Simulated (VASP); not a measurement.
# Al (C2/c) in VASP: further runs

Al is run at these levels: PBEsol; tasks: single point.

Program: VASP 6.6.1. These are calculated values, not measurements. Logs are shortened: lines on timing, memory, paths and dates and some standing lists are left out, and cuts for length are marked.

## (1) The cell of the first run

The structure is monoclinic, space group C2/c (No. 15). The conventional cell has a = 2.820 Å, b = 8.827 Å, c = 2.897 Å, α = 90.00°, β = 90.58°, γ = 90.00°. Within 3.7 Å of Al (site symmetry 2) lie 10 Al at 2.79 to 2.90 Å.

## (2) Single point, PBEsol (18.03 Å³/atom)

The input, INCAR:

```
SYSTEM = Al
ALGO     = Normal         ! electronic algorithm
EDIFF    = 1E-6           ! SCF threshold, eV
ENCUT    = 500            ! plane-wave cutoff, eV
GGA      = PS             ! functional
GGA_COMPAT= .FALSE.      
ISIF     = 2              ! what is computed and relaxed
ISMEAR   = -1             ! smearing method
LASPH    = .TRUE.         ! aspherical terms in the spheres
LCHARG   = .FALSE.        ! write CHGCAR
LREAL    = .FALSE.        ! projectors in reciprocal space
LWAVE    = .FALSE.        ! write WAVECAR
NBANDS   = 10             ! bands
NELM     = 120            ! most SCF steps
PREC     = Accurate       ! precision mode
SIGMA    = 0.1            ! smearing width, eV
```

The input, KPOINTS:

```
k-points
0
G
  18 18 12
  0 0 0
```

The input, POSCAR:

```
Al
1.0
   -3.3265470710      2.9152586052      1.3796485259
    2.9152586052     -3.3265470710      1.3796485259
    2.4111128271      2.4111128271     -2.1329241042
Al
2
Direct
    0.9896550344      0.0103449656      0.0000000000
    0.7603449656      0.2396550344      0.5000000000
```

Potentials or basis: VASP PAW PBE potentials, release 64 (Al).

On the command line:

```console
cat potpaw_PBE.64/Al/POTCAR > POTCAR
mpirun -np 1 vasp_std > vasp.out
```

OUTCAR:

```text
SYSTEM = Al
   EDIFF = 1E-6
   ENCUT = 500
   GGA = PS
   ISIF = 2
   ISMEAR = -1
   LASPH = .TRUE.
   LREAL = .FALSE.
   NELM = 120
   PREC = Accurate

 ion  position               nearest neighbor table
   1  0.990  0.010  0.000-   2 2.79   2 2.79   2 2.85   2 2.85   2 2.87   2 2.87
   2  0.760  0.240  0.500-   1 2.79   1 2.79   1 2.85   1 2.85   1 2.87   1 2.87

  Warning from LATTYP: Got some problem with cell dimensions!
  Tried to take original basis but could not verify dimensions!
  LATTYP: Found a base centered monoclinic cell.
 ALAT       =     2.8199355709
 B/A-ratio  =     3.1303006820
 C/A-ratio  =     1.0272261599
 COS(beta)  =    -0.0102025136

  Lattice vectors:

 A1 = (   3.3265470710,  -2.9152586052,  -1.3796485259)
 A2 = (  -2.9152586052,   3.3265470710,  -1.3796485259)
 A3 = (   1.9998243613,   1.9998243613,   0.6263729476)

Analysis of symmetry for initial positions (statically):
=====================================================================
 Subroutine PRICEL returns:
 Original cell was already a primitive cell.

 Routine SETGRP: Setting up the symmetry group for a
 base centered monoclinic supercell.

 Subroutine GETGRP returns: Found  4 space group operations
 (whereof  2 operations were pure point group operations)
 out of a pool of  4 trial point group operations.

The static configuration has the point symmetry C_2 .
 The point group associated with its full space group is C_2h.

Analysis of symmetry for dynamics (positions and initial velocities):
=====================================================================
 Subroutine PRICEL returns:
 Original cell was already a primitive cell.

 Routine SETGRP: Setting up the symmetry group for a
 base centered monoclinic supercell.

 Subroutine GETGRP returns: Found  4 space group operations
 (whereof  2 operations were pure point group operations)
 out of a pool of  4 trial point group operations.

The dynamic configuration has the point symmetry C_2 .
 The point group associated with its full space group is C_2h.

 Subroutine INISYM returns: Found  4 space group operations
 (whereof  2 operations are pure point group operations),
 and found     1 'primitive' translations

----------------------------------------------------------------------------------------

                                     Primitive cell

  volume of cell :      36.0510

  direct lattice vectors                    reciprocal lattice vectors
    -3.326547071  2.915258605  1.379648526     0.104540406  0.264750456  0.417455986
[... 88 lines left out ...]
   EDIFFG = 0.1E-04   stopping-criterion for IOM
   NSW    =      0    number of steps for IOM
   IBRION =     -1    ionic relax: 0-MD 1-quasi-New 2-CG
   NFREE  =      0    steps in history (QN), initial steepest desc. (CG)
   ISIF   =      2    stress and relaxation
   ISYM   =      2    0-nonsym 1-usesym 2-fastsym
   POTIM  = 0.5000    time-step for ionic-motion
   TEBEG  =    0.0;   TEEND  =   0.0 temperature during run
   PSTRESS=    0.0 pullay stress
   NELECT =       6.0000    total number of electrons
   NUPDOWN=      -1.0000    fix difference up-down
   EMIN   =  10.00;   EMAX   =-10.00  energy-range for DOS
   EFERMI =   0.00;   METHOD = LEGACY
   ISMEAR =    -1;   SIGMA  =   0.10  broadening in eV -4-tet -1-fermi 0-gaus
   EFERMI_NEDOS =   21; number of points for ismear=-14 and -15
   IALGO  =     38    algorithm
   IMIX   =      4    mixing-type and parameters
     AMIX     =   0.40;   BMIX     =  1.00
     AMIX_MAG =   1.60;   BMIX_MAG =  1.00
  volume/ion in A,a.u.               =      18.03       121.64
  Fermi-wavevector in a.u.,A,eV,Ry     =   0.900505  1.701708 11.033095  0.810910
  Thomas-Fermi vector in A             =   2.023471
   LORBIT       =      0    0 simple, 1 ext, 2 COOP (PROOUT), +10 PAW based schemes
   GGA     = PS    functional components
   LHFCALC =     F    Hartree Fock is set to
   AEXX    =    0.0000 exact exchange contribution
   IVDW    =     0    specifies the selected vdW correction
   LEPSILON=     F    determine dielectric tensor
   LRPA    =     F    only Hartree local field effects (RPA)
 non-spin polarized calculation
  energy-cutoff  :      500.00
  volume of cell :       36.05
 maximum number of plane-waves:       937
 NGX is ok and might be reduce to    36

 number of electron       6.0000000 magnetization

 Free energy of the ion-electron system (eV)
  ---------------------------------------------------
  ext. energy  EPLUGINS =         0.00000000
  ---------------------------------------------------
  free energy    TOTEN  =        -7.99626053 eV

  energy without entropy =       -7.96920098  energy(sigma->0) =       -7.98273075

 E-fermi :   6.9705     XC(G=0):  -9.9078

 val. band max:        6.9637155444   @ k =  -0.3889   0.0000   0.4167
 cond. band min:       6.9801042391   @ k =   0.0556   0.0556   0.3333
 fundamental gap:      0.0163886947
 Fermi energy:         6.9705415097

 k-point     1 :       0.0000    0.0000    0.0000
  band No.  band energies     occupation
      1      -3.5709      2.00000
      2       3.5695      2.00000
      3       4.2849      2.00000
      4      12.6599      0.00000
      5      13.0656      0.00000
      6      14.7951      0.00000
      7      15.9658      0.00000
      8      16.2128      0.00000
      9      17.6381      0.00000
     10      18.9343      0.00000
[... 287 lines left out ...]
 k-point    24 :      -0.2222    0.0556    0.0000
  band No.  band energies     occupation
      1      -2.4413      2.00000
      2       2.9650      2.00000
      3       6.9813      0.94636
      4       8.6056      0.00000
      5      10.5851      0.00000
      6      12.3100      0.00000
      7      14.2653      0.00000
      8      17.8088      0.00000
      9      19.2946      0.00000
     10      20.3686      0.00000

 [... further k-points ...]
[... 5 lines left out ...]
  --------------------------------------------------------------------------------------
  -------------------------------------------------------------------------------------
  Total       -0.6148075     -0.6148075     -0.6106594      0.0327454      0.0018785      0.0018785
  in kB      -27.3232682    -27.3232682    -27.1389182      1.4552721      0.0834821      0.0834821
  external PRESSURE =     -27.2618182 kB  Pullay stress =       0.0000000 kB

 VOLUME and BASIS-vectors are now :
 -----------------------------------------------------------------------------
  energy-cutoff  :      500.00
  volume of cell :       36.05
      direct lattice vectors                 reciprocal lattice vectors
    -3.326547071  2.915258605  1.379648526     0.104540406  0.264750456  0.417455986
     2.915258605 -3.326547071  1.379648526     0.264750456  0.104540406  0.417455986
     2.411112827  2.411112827 -2.132924104     0.238870006  0.238870006  0.071209788

 POSITION                                       TOTAL-FORCE (eV/Angst)
 -----------------------------------------------------------------------------------
     -3.26198      2.85069      1.37965         0.007516     -0.007516      0.000000
     -0.62511      2.62493      0.31319        -0.007516      0.007516     -0.000000
 -----------------------------------------------------------------------------------
    total drift:                               -0.000000     -0.000000      0.000000

  FREE ENERGIE OF THE ION-ELECTRON SYSTEM (eV)
  ---------------------------------------------------
  free  energy   TOTEN  =        -7.9962605268 eV

  energy  without entropy=       -7.9692009763  energy(sigma->0) =       -7.98273075
```

OSZICAR:

```text
N       E                     dE             d eps       ncg     rms          rms(c)
DAV:   1    -0.102854941000E+01   -0.10285E+01   -0.20377E+03 20796   0.416E+02
DAV:   2    -0.788025544868E+01   -0.68517E+01   -0.65992E+01 26878   0.529E+01
DAV:   3    -0.804639403543E+01   -0.16614E+00   -0.16464E+00 27298   0.654E+00
DAV:   4    -0.804728483997E+01   -0.89080E-03   -0.89069E-03 25254   0.527E-01
DAV:   5    -0.804729368470E+01   -0.88447E-05   -0.88443E-05 25344   0.504E-02    0.186E+00
DAV:   6    -0.801494330437E+01    0.32350E-01   -0.18433E-02 23426   0.477E-01    0.108E+00
DAV:   7    -0.799680764770E+01    0.18136E-01   -0.17053E-02 23142   0.537E-01    0.158E-01
DAV:   8    -0.799628970413E+01    0.51794E-03   -0.17116E-03 23436   0.180E-01    0.950E-02
DAV:   9    -0.799626065216E+01    0.29052E-04   -0.86555E-05 24566   0.490E-02    0.378E-02
DAV:  10    -0.799626052682E+01    0.12533E-06   -0.16390E-06 23656   0.883E-03
   1 F= -.79962605E+01 E0= -.79827308E+01  d E =-.270596E-01
```

stdout:

```text
POSCAR found type information on POSCAR Al
 POSCAR found :  1 types and       2 ions
 scaLAPACK will be used
 -----------------------------------------------------------------------------
|                                                                             |
|                                                                             |
|     You enforced a specific xc type in the INCAR file but a different       |
|     I HOPE YOU KNOW WHAT YOU ARE DOING!                                     |
|                                                                             |
 -----------------------------------------------------------------------------

 LDA part: xc-table for (Slater+PW92), standard interpolation
 POSCAR, INCAR and KPOINTS ok, starting setup
 FFT: planning ... GRIDC
 FFT: planning ... GRID_SOFT
 FFT: planning ... GRID
 WAVECAR not read
 entering main loop
```

Wall time 1.9 min (1 thread of Intel Xeon Platinum 8559C (Emerald Rapids), shared host); peak memory 0.41 GiB.

Results:

| Quantity | Value |
| --- | --- |
| Free energy | -7.9963 eV |
| Pressure | -2.7 GPa |
| Largest force | 0.011 eV/Å |
| Band gap on the k mesh | zero (bands 3 and 4 overlap by 9.23 eV) |

Forces on the atoms (eV/Å):
```
Al   0.008 -0.008  0.000
Al  -0.008  0.008  0.000
```

Stress tensor (GPa, compression positive):
```
-2.73  0.15  0.01
 0.15 -2.73  0.01
 0.01  0.01 -2.71
```

Caveat: the PAW data sets were made with another functional, which shifts forces and pressure a little.

## (3) Single point, PBEsol (18.72 Å³/atom)

This run uses another cell than the first one, of 18.72 Å³/atom.

The input, INCAR:

```
PREC = Accurate
ENCUT = 500
EDIFF = 1E-6
ISMEAR = -1
SIGMA = 0.1
LREAL = False
LASPH = True
NELM = 120
ALGO = Normal
ISIF = 2
LWAVE = False
LCHARG = True
GGA = PS
LELF = True
LVHAR = True
NBANDS = 10
GGA_COMPAT = False
```

The input, KPOINTS:

```
regular mesh
0
Gamma
  18 18 12
```

The input, POSCAR:

```
Al
1.0
   -3.3686597324      2.9521645308      1.3971142855
    2.9521645308     -3.3686597324      1.3971142855
    2.4416364829      2.4416364829     -2.1599260100
Al
2
Direct
    0.9896550344      0.0103449656      0.0000000000
    0.7603449656      0.2396550344      0.5000000000
```

Potentials or basis: VASP PAW PBE potentials, release 64 (Al).

On the command line:

```console
cat potpaw_PBE.64/Al/POTCAR > POTCAR
mpirun -np 1 vasp_std > vasp.out
```

Wall time 2.1 min (1 thread of Intel Xeon Platinum 8559C (Emerald Rapids), shared host); peak memory 0.41 GiB.

It converged, with:

- Free energy: -7.9629 eV
- Pressure: -4.9 GPa
- Largest force: 0.026 eV/Å
- Band gap on the k mesh: zero (bands 3 and 4 overlap by 9.06 eV)

Forces in eV/Å, atoms in the order of the input:
```
Al   0.019 -0.019  0.000
Al  -0.019  0.019  0.000
```

Stress tensor (GPa, compression positive):
```
-4.94  0.22  0.02
 0.22 -4.94  0.02
 0.02  0.02 -4.85
```

Levels at points of the mesh, in eV from the Fermi level:
| k point | band 1 | band 2 | band 3 | band 4 | band 5 | band 6 |
| --- | --- | --- | --- | --- | --- | --- |
| (0.00, 0.00, 0.00) | -10.29 | -3.28 | -2.67 | 5.52 | 6.05 | 7.61 |
| (0.50, 0.00, 0.00) | -1.96 | -1.83 | -0.80 | -0.63 | 1.58 | 1.70 |
| (0.50, 0.50, 0.00) | -8.87 | -7.95 | 5.30 | 5.51 | 6.51 | 6.69 |
| (0.00, 0.00, 0.50) | -6.06 | -6.06 | 0.70 | 0.70 | 1.44 | 1.44 |
| (0.50, 0.00, 0.50) | -5.73 | -5.13 | -2.27 | -1.06 | 4.84 | 5.63 |
| (0.50, 0.50, 0.50) | -4.69 | -4.69 | -3.76 | -3.76 | 8.96 | 8.96 |

Caveat: the cell stands under tension; the PAW data sets were made with another functional, which shifts forces and pressure a little.

## (4) Single point, PBEsol

This run uses another cell than the first one, of 17.33 Å³/atom.

The input, INCAR:

```
ALGO     = Normal         # electronic algorithm
EDIFF    = 1E-6           # SCF threshold, eV
ENCUT    = 500            # plane-wave cutoff, eV
GGA      = PS             # functional
GGA_COMPAT= False        
ISIF     = 2              # what is computed and relaxed
ISMEAR   = -1             # smearing method
LASPH    = True           # aspherical terms in the spheres
LCHARG   = True           # write CHGCAR
LELF     = True           # ELF
LREAL    = False          # projectors in reciprocal space
LVHAR    = True         
LWAVE    = False          # write WAVECAR
NBANDS   = 10             # bands
NELM     = 120            # most SCF steps
PREC     = Accurate       # precision mode
SIGMA    = 0.1            # smearing width, eV
```

The input, KPOINTS:

```
k-points
0
Gamma
  26 26 18
```

The input, POSCAR:

```
Al
1.0
   -3.2833402705      2.8773938180      1.3617289843
    2.8773938180     -3.2833402705      1.3617289843
    2.3797961288      2.3797961288     -2.1052206555
Al
2
Direct
    0.9896550344      0.0103449656      0.0000000000
    0.7603449656      0.2396550344      0.5000000000
```

On the command line:

```console
cat potpaw_PBE.64/Al/POTCAR > POTCAR
mpirun -np 1 vasp_std > vasp.out
```

Wall time 29 min (1 thread of Oxide Virtual Turin-like, shared host); peak memory 0.85 GiB.

The run converged. Its results:

| Quantity | Value |
| --- | --- |
| Free energy | -8.0079 eV |
| Pressure | 0.0 GPa |
| Band gap on the k mesh | zero (bands 3 and 4 overlap by 9.40 eV) |

Stress tensor (GPa, compression positive):
```
-0.05 -0.02 -0.16
-0.02 -0.05 -0.16
-0.16 -0.16  0.14
```

Levels at points of the mesh, in eV from the Fermi level:
```
           k point  band 1  band 2  band 3  band 4  band 5  band 6  band 7
(0.00, 0.00, 0.00)  -10.81   -3.53   -2.71    5.87    6.14    8.06    9.24
(0.50, 0.00, 0.00)   -2.09   -1.94   -0.80   -0.62    1.61    1.73    3.42
(0.50, 0.50, 0.00)   -9.31   -8.36    5.43    5.84    6.87    6.91    7.08
(0.00, 0.00, 0.50)   -6.36   -6.36    0.64    0.64    1.60    1.60   11.89
(0.50, 0.00, 0.50)   -5.95   -5.44   -2.43   -1.11    5.13    5.84    9.94
(0.50, 0.50, 0.50)   -4.92   -4.92   -3.96   -3.96    9.29    9.29    9.85
```

Caveat: the PAW data sets were made with another functional, which shifts forces and pressure a little.

## (5) Overview

```csv
cell,k mesh,gap on the mesh (eV),pressure (GPa),largest force (eV/Å)
"a = 4.633, b = 4.633, c = 4.022 Å, angles 102.2, 102.2, 144.6°, 2 atoms",18 × 18 × 12,none,-2.7,0.01
"a = 4.692, b = 4.692, c = 4.073 Å, angles 102.2, 102.2, 144.6°, 2 atoms",18 × 18 × 12,none,-4.9,0.03
"a = 4.573, b = 4.573, c = 3.970 Å, angles 102.2, 102.2, 144.6°, 2 atoms",26 × 26 × 18,none,0.0,-
```

Alike in all rows: task single point; level PBEsol; potentials or basis VASP PAW PBE potentials, release 64 (Al); no spin polarisation; cutoff (eV) 500; smearing fermi-dirac 0.1 eV.

Caveats: the PAW data sets were made with another functional, which shifts forces and pressure a little; the cell stands under tension (at least some runs).

Total energies depend on the potentials used, so only differences within one code and one set of settings carry meaning.
